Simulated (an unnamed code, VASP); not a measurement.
PtS2: VASP beside the unnamed code

The input INCAR:

```
SYSTEM = PtS2
ALGO = Normal
DIPOL = 0.5 0.5 0.500
EDIFF = 1E-6
ENCUT = 520
GGA = PE
IDIPOL = 3
ISIF = 2
ISMEAR = 0
IVDW = 12
LASPH = .True.
LCHARG = .False.
LDIPOL = .True.
LREAL = .False.
LWAVE = .False.
NBANDS = 18
NELM = 60
PREC = Accurate
SIGMA = 0.02
```

The input KPOINTS:

```
k-points
0
Gamma
  9 9 1
  0 0 0
```

The input POSCAR:

```
PtS2
1.0
    3.6360000000      0.0000000000      0.0000000000
   -1.8180000000      3.1488683682      0.0000000000
    0.0000000000      0.0000000000     30.8254864268
S Pt
2 1
Direct
    0.6666666667      0.3333333333      0.4590111902
    0.3333333333      0.6666666667      0.5409888098
    0.0000000000      0.0000000000      0.5000000000
```

Input for the unnamed code:

```yaml
crystal:
  lattice:
    - [3.636, 0.0, 0.0]
    - [-1.818, 3.1488683682, 0.0]
    - [0.0, 0.0, 30.8254864268]
  atoms:
    - { symbol: S, position: [0.6666666667, 0.3333333333, 0.4590111902] }
    - { symbol: Pt, position: [0.0, 0.0, 0.5] }
    - { symbol: S, position: [0.3333333333, 0.6666666667, 0.5409888098] }
  periodic: [true, true, false]
basis:
  ecutwfc: 420
kpoints:
  mp_grid: { grid: [9, 9, 1] }
hamiltonian:
  xc: pbe
  dispersion: d3bj
scf:
  occupations: { method: gaussian, width: 0.02 }
output:
  forces: true
  stress: true
  eigenvalues: true
```

Alike in both runs: task single point; functional PBE; dispersion D3(BJ); k mesh 9 × 9 × 1; occupations gaussian, width 0.02 eV; no spin polarisation.

|  | VASP | unnamed code |
| --- | --- | --- |
| version | VASP 6.6.1 | unnamed code |
| potentials or method | VASP PAW PBE potentials, release 64 (S, Pt) | scalar-relativistic, plane waves, PAW |
| plane-wave cutoff (eV) | 520 | 420 |
| valence electrons in the cell | 22 | 30 |

|  | VASP | unnamed code | unnamed code less VASP |
| --- | --- | --- | --- |
| gap on the k mesh at the Fermi level (eV) | 1.71 | 1.71 | 0.000 |
| least direct gap on the mesh (eV) | 1.77 | 1.77 | -0.001 |
| rms of the force components (eV/Å) | 0.410 | 0.395 | -0.0150 |

VASP's potentials hold 22 valence electrons a cell and the unnamed code's 30, so a difference there can come from the potentials and not from the codes.

Spin-orbit coupling is off throughout.

Run times:

|  | VASP | unnamed code |
| --- | --- | --- |
| wall time | not given | 5.9 s |
| run on | 1 core | 1 thread |
| processor | Intel Xeon Platinum 8559C (Emerald Rapids) | Arm Neoverse V1 |
| launch command | `mpirun -np 1 vasp_std > vasp.out` | `dft run input.yaml --threads 1 --pin off --max-ram 3072MiB --backend cpu --events-out ev --progress --plain --runs-dir out` |

Each time is that of a single run on a host shared with other jobs, which can slow it. A run may also have computed things that aren't shown. The unnamed code was a development build.
